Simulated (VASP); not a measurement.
A run of VASP 6.6.1 is set up as follows.

The input INCAR:

```
PREC = Accurate
ENCUT = 600
EDIFF = 1E-6
ISMEAR = 0
SIGMA = 0.1
LREAL = False
LASPH = True
NELM = 120
ALGO = Normal
ISIF = 2
LWAVE = False
LCHARG = False
GGA = PE
NBANDS = 16
GGA_COMPAT = False
```

The input KPOINTS:

```
Automatic mesh
0
Gamma
  9 9 4
```

The input POSCAR:

```
BN
1.0
    2.5500000000      0.0000000000      0.0000000000
   -1.2750000000      2.2083647797      0.0000000000
    0.0000000000      0.0000000000      4.2100000000
B N
2 2
Direct
    0.3333333333      0.6666666667      0.0000000000
    0.6666666667      0.3333333333      0.5000000000
    0.3333333333      0.6666666667      0.5000000000
    0.6666666667      0.3333333333      1.0000000000
```

Potentials or basis: VASP PAW PBE potentials, release 64 (B, N).

The run is started by

```sh
$ cat potpaw_PBE.64/B/POTCAR potpaw_PBE.64/N/POTCAR > POTCAR
$ mpirun -np 1 vasp_std > vasp.out
```

(1) What does it give for the band gap on the k mesh?

(2) Predict the pressure.

Answers

(1) 3.21 eV (least direct gap 4.74 eV).

(2) 28.9 GPa.

Caveat: the stress differs along the axes, from 6 to 74 GPa.

The PBE single point behind this (4 atoms in its input) took 8.7 s of wall time on one MPI rank of Intel Xeon 8481C. The host was shared, so the time is rough.
